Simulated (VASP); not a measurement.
# ZnGa30O48 (a cell with a defect) in VASP: single point with r2SCAN

Aim: the single point of ZnGa30O48 (a cell with a defect) with r2SCAN.

Program: VASP 6.6.1. These are calculated values, not measurements. Logs are shortened: lines on timing, memory, paths and dates and some standing lists are left out, and cuts for length are marked.

## 1. The cell of the first run

The cell holds a defect, 79 atoms: a = 10.798 Å, b = 10.798 Å, c = 10.798 Å, α = 55.86°, β = 55.86°, γ = 55.86°.

## 2. Single point, r2SCAN

Input file POSCAR:

```
ZnGa30O48
1.0
    5.0579508900      2.9202093400      9.0826160100
   -5.0579508900      2.9202093400      9.0826160100
    0.0000000000     -5.8404185800      9.0826160400
Ga O Zn
30 48 1
Direct
    0.4280459900      0.4279477500      0.4280539700
    0.3212798500      0.3214368100      0.3213231900
    0.0721500800      0.0724656400      0.0725319600
    0.1772946400      0.1771135500      0.1775447200
    0.4271520400      0.4239347500      0.9226454900
    0.3240087200      0.3234196600      0.8186457400
    0.0716158000      0.0724364200      0.5732961300
    0.1773859400      0.1776852400      0.6767538300
    0.4236432100      0.9228768400      0.4270509700
    0.3237210200      0.8183277800      0.3239418400
    0.0725748800      0.5728928100      0.0717562300
    0.1780067000      0.6767821000      0.1770981500
    0.4310475600      0.9262151000      0.9257144200
    0.3270153600      0.8257621200      0.8224793600
    0.0648000000      0.5769016900      0.5700851400
    0.1848891900      0.6793929900      0.6728373800
    0.9231354500      0.4271656000      0.4236816400
    0.8184948300      0.3240096600      0.3237804800
    0.5730146500      0.0719902200      0.0723013900
    0.6763931400      0.1772982100      0.1780312200
    0.9257371000      0.4313403900      0.9260590200
    0.8227048300      0.3268426100      0.8260417800
    0.5702577400      0.0646626500      0.5768193500
    0.6728986300      0.1850252900      0.6794064100
    0.9258911200      0.9256974000      0.4312397800
    0.8260256900      0.8225175500      0.3266259600
    0.5768363000      0.5703471000      0.0647980800
    0.6795986900      0.6728193300      0.1849280800
    0.9283961600      0.9282223100      0.9284541100
    0.8216522600      0.8217220400      0.8216797100
    0.3728836300      0.2187749500      0.0338523200
    0.2190103100      0.0338173300      0.3731308500
    0.0338276600      0.3729010200      0.2189629100
    0.1257259300      0.2760700500      0.4713556100
    0.4715039700      0.1259405500      0.2758630600
    0.2759175900      0.4714751600      0.1256873600
    0.3744498100      0.2234594000      0.5259095800
    0.2158452600      0.0309144500      0.8768811300
    0.0346876000      0.3732445100      0.7228967300
    0.1247593300      0.2774929600      0.9722405200
    0.4701873400      0.1248135100      0.7795278700
    0.2756761400      0.4751972100      0.6224920800
    0.3732689600      0.7230816900      0.0348108200
    0.2235682700      0.5259330400      0.3742869600
    0.0306794100      0.8767064800      0.2159458600
    0.1247701000      0.7795940400      0.4700485700
    0.4753032300      0.6224028800      0.2757411100
    0.2774172900      0.9722192300      0.1249628100
    0.3662086000      0.7363578800      0.5171870800
    0.2149917300      0.5266777200      0.8764186500
    0.0261891300      0.8751588900      0.7237930200
    0.1240019900      0.7782594900      0.9737832900
    0.4432304500      0.6247804500      0.8066307300
    0.2755004700      0.9741831800      0.6248864900
    0.8766074500      0.2158135000      0.0307514500
    0.7233038300      0.0351456600      0.3731199000
    0.5259226700      0.3745567000      0.2234749200
    0.6224271900      0.2759018500      0.4753213400
    0.9725668000      0.1248292800      0.2771658300
    0.7796049100      0.4701231600      0.1249615600
    0.8765740400      0.2145199100      0.5263925600
    0.7237916500      0.0262240500      0.8752401400
    0.5170615900      0.3661170500      0.7365943200
    0.6248124200      0.2755411600      0.9741554600
    0.9738423300      0.1237618200      0.7781976200
    0.8061540600      0.4419517500      0.6253194600
    0.8753944800      0.7237566000      0.0261781400
    0.7364266700      0.5174777500      0.3662545800
    0.5267522800      0.8764763900      0.2149344700
    0.6244471700      0.8076393800      0.4434687500
    0.9741795200      0.6248532900      0.2755397200
    0.7783039600      0.9736300100      0.1239824900
    0.8834084800      0.7322443700      0.5132705500
    0.7325157400      0.5133499900      0.8835244000
    0.5131064700      0.8835737800      0.7325915700
    0.6272326500      0.7744642600      0.9739888800
    0.9740101800      0.6272668900      0.7744226000
    0.7743910500      0.9737701800      0.6272702000
    0.6253029400      0.6246437100      0.6246284200
```

Input file INCAR.step1:

```
SYSTEM = ZnGa30O48
PREC = Accurate ; ENCUT = 580
ISMEAR = -1 ; SIGMA = 0.01
LREAL = Auto ; LASPH = .True.
NELM = 120 ; NELECT = 694.0
NBANDS = 390 ; GGA = PE
ALGO = Normal ; EDIFF = 1E-5
LWAVE = .True. ; LCHARG = .False.
GGA_COMPAT = .False.
```

Input file INCAR.step2:

```
SYSTEM = ZnGa30O48
PREC = Accurate ; ENCUT = 580
EDIFF = 1E-6 ; ISMEAR = -1
SIGMA = 0.01 ; LREAL = Auto
LASPH = .True. ; NELM = 120
ALGO = Normal ; ISIF = 2
LWAVE = .False. ; LCHARG = .True.
METAGGA = R2SCAN ; LMIXTAU = .True.
LELF = .True. ; LVHAR = .True.
NELECT = 694.0 ; NBANDS = 390
ISTART = 1 ; GGA_COMPAT = .False.
```

Input file KPOINTS:

```
Automatic mesh
0
Gamma
  1 1 1
  0 0 0
```

Potentials or basis: VASP PAW PBE potentials, release 64 (Ga_d, O, Zn).

The run is started by

```
cat potpaw_PBE.64/Ga_d/POTCAR potpaw_PBE.64/O/POTCAR potpaw_PBE.64/Zn/POTCAR > POTCAR
cp INCAR.step1 INCAR
mpirun -np 1 vasp_gam > vasp.out
cp INCAR.step2 INCAR
mpirun -np 1 vasp_gam > vasp.out
```

OUTCAR:

```text
SYSTEM = ZnGa30O48
   PREC = Accurate
   ENCUT = 580
   EDIFF = 1E-6
   ISMEAR = -1
   LREAL = Auto
   LASPH = .True.
   NELM = 120
   ISIF = 2
   METAGGA = R2SCAN
   NELECT = 694.0
   ISTART = 1

 ion  position               nearest neighbor table
   1  0.428  0.428  0.428-  58 1.94  42 1.94  47 1.94  57 2.11  37 2.11  44 2.11   2 2.91
   2  0.321  0.321  0.321-  34 1.94  35 1.94  36 1.94  44 2.11  37 2.11  57 2.11   1 2.91
   3  0.072  0.072  0.073-  55 1.92  38 1.92  45 1.92  59 2.10  40 2.10  48 2.11   4 2.86
   4  0.177  0.177  0.178-  32 1.92  31 1.92  33 1.92  59 2.10  48 2.10  40 2.11   3 2.86
   5  0.427  0.424  0.923-  53 1.85  63 1.98  64 1.98  36 2.01  31 2.09  50 2.13   6 2.79
   6  0.324  0.323  0.819-  41 1.93  42 1.96  63 1.97  40 1.97  50 2.10  31 2.17   5 2.79
   7  0.072  0.072  0.573-  61 1.94  32 1.95  51 1.95  54 2.09  34 2.10  65 2.10   8 2.86
   8  0.177  0.178  0.677-  39 1.94  38 1.94  37 1.95  54 2.09  65 2.09  34 2.11   7 2.86
   9  0.424  0.923  0.427-  70 1.85  49 1.98  54 1.98  35 2.01  32 2.08  69 2.13  10 2.79
  10  0.324  0.818  0.324-  46 1.93  47 1.95  48 1.97  49 1.97  69 2.10  32 2.18   9 2.79
  11  0.073  0.573  0.072-  50 1.93  33 1.94  67 1.95  71 2.09  36 2.09  52 2.11  12 2.86
  12  0.178  0.677  0.177-  43 1.93  45 1.94  44 1.95  71 2.09  52 2.09  36 2.11  11 2.86
  13  0.431  0.926  0.926-  41 1.93  76 1.96  75 1.97  48 1.97  43 2.10  38 2.17  14 2.79
  14  0.327  0.826  0.822-  53 1.85  75 1.98  54 1.98  52 2.01  38 2.09  43 2.13  13 2.79
  15  0.065  0.577  0.570-  73 1.88  39 1.95  44 1.97  77 2.11  46 2.13  42 2.16  25 2.92
  16  0.185  0.679  0.673-  49 1.88  50 1.95  51 1.97  42 2.11  46 2.13  77 2.16
  17  0.923  0.427  0.424-  66 1.85  71 1.98  68 1.98  34 2.01  33 2.09  61 2.14  18 2.79
  18  0.818  0.324  0.324-  60 1.93  58 1.95  68 1.98  59 1.98  61 2.09  33 2.17  17 2.79  28 2.92

  19  0.573  0.072  0.072-  69 1.94  31 1.94  62 1.95  64 2.09  35 2.09  72 2.11  20 2.86
  20  0.676  0.177  0.178-  56 1.94  55 1.95  57 1.95  64 2.09  72 2.10  35 2.10  19 2.86
  21  0.926  0.431  0.926-  60 1.93  77 1.95  40 1.97  74 1.97  39 2.10  55 2.18  22 2.79
  22  0.823  0.327  0.826-  66 1.85  74 1.98  64 1.98  65 2.01  55 2.09  39 2.13  21 2.79
  23  0.570  0.065  0.577-  75 1.88  56 1.95  37 1.97  78 2.11  41 2.13  58 2.16
  24  0.673  0.185  0.679-  63 1.88  61 1.95  62 1.97  58 2.11  41 2.13  78 2.16
  25  0.926  0.926  0.431-  46 1.93  78 1.95  73 1.98  59 1.98  56 2.09  45 2.17  26 2.79  15 2.92

  26  0.826  0.823  0.327-  70 1.85  73 1.98  71 1.98  72 2.01  45 2.09  56 2.14  25 2.79
  27  0.577  0.570  0.065-  74 1.88  43 1.95  57 1.97  76 2.11  60 2.13  47 2.16
  28  0.680  0.673  0.185-  68 1.88  69 1.95  67 1.97  47 2.11  60 2.13  76 2.16  18 2.92
  29  0.928  0.928  0.928-  72 1.94  52 1.94  65 1.94  67 2.11  62 2.11  51 2.11  30 2.91
  30  0.822  0.822  0.822-  78 1.94  76 1.94  77 1.94  51 2.11  62 2.11  67 2.11  29 2.91
  31  0.373  0.219  0.034-   4 1.92  19 1.94   5 2.09   6 2.17
  32  0.219  0.034  0.373-   4 1.92   7 1.95   9 2.08  10 2.18
  33  0.034  0.373  0.219-   4 1.92  11 1.94  17 2.09  18 2.17
  34  0.126  0.276  0.471-   2 1.94  17 2.01   7 2.10   8 2.11
  35  0.472  0.126  0.276-   2 1.94   9 2.01  19 2.09  20 2.10
  36  0.276  0.471  0.126-   2 1.94   5 2.01  11 2.09  12 2.11
[... 29 lines left out ...]
  66  0.806  0.442  0.625-  79 1.84  22 1.85  17 1.85
  67  0.875  0.724  0.026-  11 1.95  28 1.97  29 2.11  30 2.11
  68  0.736  0.517  0.366-  28 1.88  18 1.98  17 1.98
  69  0.527  0.876  0.215-  19 1.94  28 1.95  10 2.10   9 2.13
  70  0.624  0.808  0.443-  79 1.84   9 1.85  26 1.85
  71  0.974  0.625  0.276-  17 1.98  26 1.98  11 2.09  12 2.09
  72  0.778  0.974  0.124-  29 1.94  26 2.01  20 2.10  19 2.11
  73  0.883  0.732  0.513-  15 1.88  25 1.98  26 1.98
  74  0.733  0.513  0.884-  27 1.88  21 1.97  22 1.98
  75  0.513  0.884  0.733-  23 1.88  13 1.97  14 1.98
  76  0.627  0.774  0.974-  30 1.94  13 1.96  27 2.11  28 2.16
  77  0.974  0.627  0.774-  30 1.94  21 1.95  15 2.11  16 2.16
  78  0.774  0.974  0.627-  30 1.94  25 1.95  23 2.11  24 2.16
  79  0.625  0.625  0.625-  66 1.84  53 1.84  70 1.84

  LATTYP: Found a trigonal (rhomboedric) cell.
 ALAT       =    10.7983518826
 COS(alpha) =     0.5612023825

  Lattice vectors:

 A1 = (   5.0579508900,   2.9202093400,   9.0826160100)
[... 243 lines left out ...]
   total plane-waves  NPLWV = 729000
   dimension x,y,z NGX =    90 NGY =   90 NGZ =   90
   dimension x,y,z NGXF=   180 NGYF=  180 NGZF=  180
   ions per type =              30  48   1
   NGX,Y,Z   is equivalent  to a cutoff of  13.86, 13.86, 13.86 a.u.
   NGXF,Y,Z  is equivalent  to a cutoff of  27.71, 27.71, 27.71 a.u.
 SYSTEM =  ZnGa30O48
   PREC   = accura    normal or accurate (medium, high low for compatibility)
   ISTART =      1    job   : 0-new  1-cont  2-samecut
   ICHARG =      0    charge: 1-file 2-atom 10-const
   ISPIN  =      1    spin polarized calculation?
   LNONCOLLINEAR =      F non collinear calculations
   LSORBIT =      F    spin-orbit coupling
   LASPH  =      T    aspherical Exc in radial PAW
   ENCUT  =  580.0 eV  42.63 Ry    6.53 a.u.  21.20 21.20 21.20*2*pi/ulx,y,z
   NELM   =    120;   NELMIN=  2; NELMDL=  0     # of ELM steps
   EDIFF  = 0.1E-05   stopping-criterion for ELM
   LREAL  =      T    real-space projection
   EDIFFG = 0.1E-04   stopping-criterion for IOM
   NSW    =      0    number of steps for IOM
   IBRION =     -1    ionic relax: 0-MD 1-quasi-New 2-CG
   NFREE  =      0    steps in history (QN), initial steepest desc. (CG)
   ISIF   =      2    stress and relaxation
   ISYM   =      2    0-nonsym 1-usesym 2-fastsym
   POTIM  = 0.5000    time-step for ionic-motion
   TEBEG  =    0.0;   TEEND  =   0.0 temperature during run
   PSTRESS=    0.0 pullay stress
   NELECT =     694.0000    total number of electrons
   NUPDOWN=      -1.0000    fix difference up-down
   EMIN   =  10.00;   EMAX   =-10.00  energy-range for DOS
   EFERMI =   0.00;   METHOD = LEGACY
   ISMEAR =    -1;   SIGMA  =   0.01  broadening in eV -4-tet -1-fermi 0-gaus
   EFERMI_NEDOS =   21; number of points for ismear=-14 and -15
   IALGO  =     38    algorithm
   IMIX   =      4    mixing-type and parameters
     AMIX     =   0.40;   BMIX     =  1.00
     AMIX_MAG =   1.60;   BMIX_MAG =  1.00
  volume/ion in A,a.u.               =      10.19        68.76
  Fermi-wavevector in a.u.,A,eV,Ry     =   1.558156  2.944489 33.032925  2.427851
  Thomas-Fermi vector in A             =   2.661702
   LORBIT       =      0    0 simple, 1 ext, 2 COOP (PROOUT), +10 PAW based schemes
   METAGGA = R2SCAN    functional components
   LHFCALC =     F    Hartree Fock is set to
   AEXX    =    0.0000 exact exchange contribution
   IVDW    =     0    specifies the selected vdW correction
   LEPSILON=     F    determine dielectric tensor
   LRPA    =     F    only Hartree local field effects (RPA)
 non-spin polarized calculation
  energy-cutoff  :      580.00
  volume of cell :      804.92
 maximum number of plane-waves:     12762
 NGX is ok and might be reduce to    90
   NGX = 43   NGY = 43   NGZ = 43

 number of electron     694.0000040 magnetization

 Free energy of the ion-electron system (eV)
  ---------------------------------------------------
  ext. energy  EPLUGINS =         0.00000000
  ---------------------------------------------------
  free energy    TOTEN  =      -774.03654777 eV

  energy without entropy =     -774.03654777  energy(sigma->0) =     -774.03654777

 E-fermi :   4.1933     XC(G=0): -12.7841

 val. band max:        3.8504408616   @ k =   0.0000   0.0000   0.0000
 cond. band min:       6.6179076181   @ k =   0.0000   0.0000   0.0000
 fundamental gap:      2.7674667565
 Fermi energy:         4.1932977473

 k-point     1 :       0.0000    0.0000    0.0000
  band No.  band energies     occupation
      1     -16.2896      2.00000
      2     -15.5528      2.00000
      3     -15.5344      2.00000
      4     -15.4774      2.00000
      5     -15.4596      2.00000
      6     -15.4567      2.00000
[... 351 lines left out ...]
    358      10.3005      0.00000
    359      10.3830      0.00000
 [bands above 359 left out]

------------------------ aborting loop because EDIFF is reached ----------------------------------------

  FORCE on cell =-STRESS in cart. coord.  units (eV):
  Direction    XX          YY          ZZ          XY          YZ          ZX
  --------------------------------------------------------------------------------------
  -------------------------------------------------------------------------------------
  Total       15.9028179     15.8360545     15.7004140      0.0196973      0.0404132     -0.0983356
  in kB       31.6543847     31.5214927     31.2515019      0.0392072      0.0804420     -0.1957360
  external PRESSURE =      31.4757931 kB  Pullay stress =       0.0000000 kB

 VOLUME and BASIS-vectors are now :
 -----------------------------------------------------------------------------
  energy-cutoff  :      580.00
  volume of cell :      804.92
      direct lattice vectors                 reciprocal lattice vectors
     5.057950890  2.920209340  9.082616010     0.098854262  0.057073535  0.036700146
    -5.057950890  2.920209340  9.082616010    -0.098854262  0.057073535  0.036700146
     0.000000000 -5.840418580  9.082616040     0.000000000 -0.114147069  0.036700146

 POSITION                                       TOTAL-FORCE (eV/Angst)
 -----------------------------------------------------------------------------------
      0.00050     -0.00033     11.66251        -0.000957      0.001890     -0.051310
     -0.00079      0.00021      8.75600        -0.000147      0.005526      0.070199
     -0.00160     -0.00131      1.97227         0.001826      0.005195      0.048450
      0.00092     -0.00199      4.83152        -0.001950      0.003528     -0.053826
      0.01627     -2.90328     16.11013        -0.005039      0.061935     -0.042432
      0.00298     -2.89061     13.31579        -0.030665      0.054424      0.091145
[... 71 lines left out ...]
     -1.00845      1.44148     21.57513        -0.011311     -0.001489      0.012377
      0.00333      0.00201     17.02605        -0.035300      0.023809     -0.010127
 -----------------------------------------------------------------------------------
    total drift:                                0.004763      0.004655     -0.046019

  FREE ENERGIE OF THE ION-ELECTRON SYSTEM (eV)
  ---------------------------------------------------
  free  energy   TOTEN  =      -774.0365477660 eV

  energy  without entropy=     -774.0365477660  energy(sigma->0) =     -774.03654777
```

It took 59 min on 1 thread of Intel Xeon Platinum 8375C at 2.90GHz (Ice Lake), shared host; peak memory 1.6 GiB.

Results:

| Item | Value |
| --- | --- |
| Free energy | -774.0365 eV |
| Largest force | 0.280 eV/Å |

Forces on the atoms (eV/Å):
```
Ga  -0.001  0.002 -0.051
Ga   0.000  0.006  0.070
Ga   0.002  0.005  0.048
Ga  -0.002  0.004 -0.054
Ga  -0.005  0.062 -0.042
Ga  -0.031  0.054  0.091
Ga  -0.002  0.016  0.068
Ga  -0.022  0.000 -0.077
Ga   0.078 -0.025 -0.025
Ga   0.047 -0.013  0.098
Ga   0.008  0.009  0.077
Ga   0.005  0.005 -0.084
Ga   0.059  0.005 -0.092
Ga   0.064  0.023  0.056
Ga   0.005 -0.038  0.070
Ga   0.032 -0.013 -0.083
Ga  -0.065 -0.064 -0.062
Ga  -0.028 -0.035  0.089
Ga   0.008 -0.022  0.071
Ga   0.015  0.002 -0.073
Ga  -0.033  0.037 -0.094
Ga  -0.054  0.046  0.029
Ga   0.029  0.014  0.077
Ga  -0.004  0.026 -0.091
Ga  -0.015 -0.040 -0.091
Ga  -0.033 -0.086  0.059
Ga  -0.024  0.018  0.073
Ga  -0.037 -0.013 -0.086
Ga  -0.003  0.006 -0.058
Ga  -0.001  0.002  0.058
O   -0.011  0.008  0.016
O    0.005  0.000  0.004
O   -0.007 -0.007  0.014
O    0.031 -0.004  0.000
O   -0.017  0.019 -0.009
O   -0.010 -0.026  0.000
O   -0.003  0.002 -0.001
O    0.013 -0.003 -0.020
O    0.015 -0.026 -0.004
O    0.009 -0.014  0.002
O   -0.004 -0.004  0.002
O   -0.008  0.002 -0.007
O   -0.032  0.001 -0.011
O   -0.002 -0.004  0.000
O   -0.002  0.001 -0.007
O    0.001  0.004  0.001
O    0.005  0.006 -0.004
O   -0.015  0.003  0.000
O   -0.261  0.047 -0.061
O    0.011 -0.030  0.005
O   -0.005  0.000  0.008
O   -0.013 -0.020  0.003
O   -0.038 -0.051  0.002
O   -0.046 -0.004  0.002
O   -0.005  0.008 -0.002
O    0.014  0.018 -0.025
O    0.001 -0.007 -0.006
O    0.007 -0.009 -0.009
O    0.000 -0.001 -0.001
O    0.008  0.004  0.000
O    0.008  0.025  0.030
O    0.003  0.000  0.001
O    0.093 -0.240 -0.061
O    0.022 -0.042  0.002
O    0.028 -0.006  0.010
O    0.085  0.022  0.021
O    0.001 -0.001  0.002
O    0.189  0.198 -0.059
O   -0.029  0.002  0.011
O   -0.009  0.041 -0.021
O    0.025  0.037 -0.003
O   -0.017  0.029  0.002
O    0.088  0.256  0.068
O    0.178 -0.200  0.059
O   -0.258 -0.049  0.059
O    0.004 -0.007  0.010
O    0.002  0.008  0.003
O   -0.011 -0.001  0.012
Zn  -0.035  0.024 -0.010
```

Levels at points of the mesh, in eV from the Fermi level:
```
           k point  band 343  band 344  band 345  band 346  band 347  band 348  band 349  band 350  band 351  band 352
(0.00, 0.00, 0.00)     -0.48     -0.44     -0.44     -0.35     -0.34      2.42      5.43      5.47      5.90      5.90
```

Caveat: the k points lie up to 0.75 Å⁻¹ apart; the cell carries a net charge on a neutralising background, which shifts energy and pressure; the cell is charged against a uniform background, so pressure and absolute levels hang on convention; the PAW data sets were made with another functional, which shifts forces and pressure a little.
